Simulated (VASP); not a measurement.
# Ag3O4 (Pm-3m) in VASP: a series of runs, part 2 of 2

VASP 6.6.1. The steps go on from the part before.

### 3 Relaxation of cell and atoms, PBE

This run uses another cell than the first one, of 11.27 Å³/atom, 0.880 times its volume.

Input file INCAR:

```
SYSTEM = Ag3O4
PREC = Accurate ; ENCUT = 600
EDIFF = 1E-6 ; ISMEAR = 0
SIGMA = 0.1 ; LREAL = .FALSE.
LASPH = .TRUE. ; NELM = 100
ALGO = Normal ; ISIF = 3
LWAVE = .FALSE. ; LCHARG = .FALSE.
GGA = PE ; IBRION = 2
NSW = 90 ; EDIFFG = -0.04
```

Input file KPOINTS:

```
regular mesh
0
G
  4 4 4
  0 0 0
```

Input file POSCAR:

```
Ag3O4
1.0
    4.2890295700      0.0000000000      0.0000000000
    0.0000000000      4.2890295700      0.0000000000
    0.0000000000      0.0000000000      4.2890295700
Ag O
3 4
Direct
    0.5000000000      0.5000000000      0.0000000000
    0.0000000000      0.5000000000      0.5000000000
    0.5000000000      0.0000000000      0.5000000000
    0.5000000000      0.5000000000      0.5000000000
    0.5000000000      0.0000000000      0.0000000000
    0.0000000000      0.5000000000      0.0000000000
    0.0000000000      0.0000000000      0.5000000000
```

Potentials or basis: VASP PAW PBE potentials, release 64 (Ag, O).

Run with:

```console
$ cat potpaw_PBE.64/Ag/POTCAR potpaw_PBE.64/O/POTCAR > POTCAR
$ mpirun -np 1 vasp_std > vasp.out
```

OUTCAR:

```text
SYSTEM = Ag3O4
   PREC = Accurate
   ENCUT = 600
   EDIFF = 1E-6
   ISMEAR = 0
   LREAL = .FALSE.
   LASPH = .TRUE.
   NELM = 100
   ISIF = 3
   GGA = PE
   IBRION = 2
   NSW = 90
   EDIFFG = -0.04

 ion  position               nearest neighbor table
   1  0.500  0.500  0.000-   4 2.14   5 2.14   6 2.14   4 2.14   5 2.14   6 2.14   3 3.03   3 3.03
                             3 3.03   2 3.03   3 3.03   2 3.03   2 3.03   2 3.03
   2  0.000  0.500  0.500-   4 2.14   6 2.14   7 2.14   6 2.14   7 2.14   4 2.14   3 3.03   3 3.03
                             1 3.03   1 3.03   3 3.03   1 3.03   1 3.03   3 3.03
   3  0.500  0.000  0.500-   4 2.14   5 2.14   7 2.14   5 2.14   4 2.14   7 2.14   2 3.03   1 3.03
                             2 3.03   1 3.03   1 3.03   2 3.03   1 3.03   2 3.03
   4  0.500  0.500  0.500-   1 2.14   2 2.14   3 2.14   1 2.14   3 2.14   2 2.14
   5  0.500  0.000  0.000-   1 2.14   3 2.14   3 2.14   1 2.14
   6  0.000  0.500  0.000-   1 2.14   2 2.14   2 2.14   1 2.14
   7  0.000  0.000  0.500-   2 2.14   3 2.14   2 2.14   3 2.14

  LATTYP: Found a simple cubic cell.
 ALAT       =     4.2890295700

  Lattice vectors:

 A1 = (   4.2890295700,   0.0000000000,   0.0000000000)
 A2 = (   0.0000000000,   4.2890295700,   0.0000000000)
 A3 = (   0.0000000000,   0.0000000000,   4.2890295700)

Analysis of symmetry for initial positions (statically):
=====================================================================
[... 161 lines left out ...]
 number of electron      57.0000007 magnetization

 Free energy of the ion-electron system (eV)
  ---------------------------------------------------
  ext. energy  EPLUGINS =         0.00000000
  ---------------------------------------------------
  free energy    TOTEN  =       -25.41809363 eV

  energy without entropy =      -25.39190704  energy(sigma->0) =      -25.40500033

------------------------ aborting loop because EDIFF is reached ----------------------------------------

  FORCE on cell =-STRESS in cart. coord.  units (eV):
  Direction    XX          YY          ZZ          XY          YZ          ZX
  --------------------------------------------------------------------------------------
  -------------------------------------------------------------------------------------
  Total       10.8987846     10.8987846     10.8987846      0.0000000      0.0000000     -0.0000000
  in kB      221.3153461    221.3153461    221.3153461      0.0000000      0.0000000     -0.0000000
  external PRESSURE =     221.3153461 kB  Pullay stress =       0.0000000 kB
[... 69 lines left out ...]
--------------------------------------- Ionic step        3  -------------------------------------------

 number of electron      56.9999998 magnetization

 Free energy of the ion-electron system (eV)
  ---------------------------------------------------
  ext. energy  EPLUGINS =         0.00000000
  ---------------------------------------------------
  free energy    TOTEN  =       -26.06446418 eV

  energy without entropy =      -26.03474693  energy(sigma->0) =      -26.04960555

 E-fermi :   4.2716     XC(G=0): -11.2649

 val. band max:        4.2523685118   @ k =   0.5000   0.5000   0.5000
 cond. band min:       4.2866567441   @ k =   0.2500   0.2500   0.2500
 fundamental gap:      0.0342882323
 Fermi energy:         4.2715543324

 k-point     1 :       0.0000    0.0000    0.0000
  band No.  band energies     occupation
      1     -14.1092      2.00000
      2     -12.9062      2.00000
      3     -12.4942      2.00000
      4     -12.4942      2.00000
      5      -0.2253      2.00000
      6      -0.2253      2.00000
[... 393 lines left out ...]
  FREE ENERGIE OF THE ION-ELECTRON SYSTEM (eV)
  ---------------------------------------------------
  free  energy   TOTEN  =       -26.0644641783 eV

  energy  without entropy=      -26.0347469298  energy(sigma->0) =      -26.04960555

 reached required accuracy - stopping structural energy minimisation
```

CONTCAR:

```text
Ag3O4
   1.00000000000000
     4.4748172374168780   -0.0000000000000000   -0.0000000000000000
     0.0000000000000000    4.4748172374168780   -0.0000000000000000
     0.0000000000000000    0.0000000000000000    4.4748172374168780
  Ag              O
     3     4
Direct
     0.5000000000000000    0.5000000000000000    0.0000000000000000
     0.0000000000000000    0.5000000000000000    0.5000000000000000
     0.5000000000000000    0.0000000000000000    0.5000000000000000
     0.5000000000000000    0.5000000000000000    0.5000000000000000
     0.5000000000000000    0.0000000000000000    0.0000000000000000
     0.0000000000000000    0.5000000000000000    0.0000000000000000
     0.0000000000000000    0.0000000000000000    0.5000000000000000

  0.00000000E+00  0.00000000E+00  0.00000000E+00
  0.00000000E+00  0.00000000E+00  0.00000000E+00
  0.00000000E+00  0.00000000E+00  0.00000000E+00
  0.00000000E+00  0.00000000E+00  0.00000000E+00
  0.00000000E+00  0.00000000E+00  0.00000000E+00
  0.00000000E+00  0.00000000E+00  0.00000000E+00
  0.00000000E+00  0.00000000E+00  0.00000000E+00
```

Run time: 70 s. Hardware: 1 thread of Intel Xeon 6975P-C (Granite Rapids), shared host; peak memory 0.21 GiB.

Results:

- Free energy: -26.0645 eV
- Relaxed volume: 12.80 Å³/atom
- Relaxed cell: a = 4.475 Å, b = 4.475 Å, c = 4.475 Å, α = 90.00°, β = 90.00°, γ = 90.00°
- Space group after relaxing (to 0.05 Å): Pm-3m (No. 221)
- Energy gained by relaxing: 92.3 meV/atom
- Ionic steps: 3
- Pressure after relaxing: 0.0 GPa

Step by step:
| step | energy change (eV) | largest force (eV/Å) | pressure (GPa) | volume (Å³) |
| --- | --- | --- | --- | --- |
| 1 | 0.0000 | 0.0000 | 22.13 | 78.90 |
| 2 | -0.3883 | 0.0000 | -8.86 | 98.05 |
| 3 | -0.6464 | 0.0000 | -0.04 | 89.60 |

Final structure:
```xyz
7
Lattice="4.4748 0.0000 0.0000 0.0000 4.4748 0.0000 0.0000 0.0000 4.4748" Properties=species:S:1:pos:R:3 pbc="T T T"
Ag    2.2374    2.2374    0.0000
Ag    0.0000    2.2374    2.2374
Ag    2.2374    0.0000    2.2374
O     2.2374    2.2374    2.2374
O     2.2374    0.0000    0.0000
O     0.0000    2.2374    0.0000
O     0.0000    0.0000    2.2374
```

Caveat: the k points lie up to 0.35 Å⁻¹ apart in the final cell; an odd number of electrons without spin polarisation forces a metal; a magnetic or distorted state may lie lower.
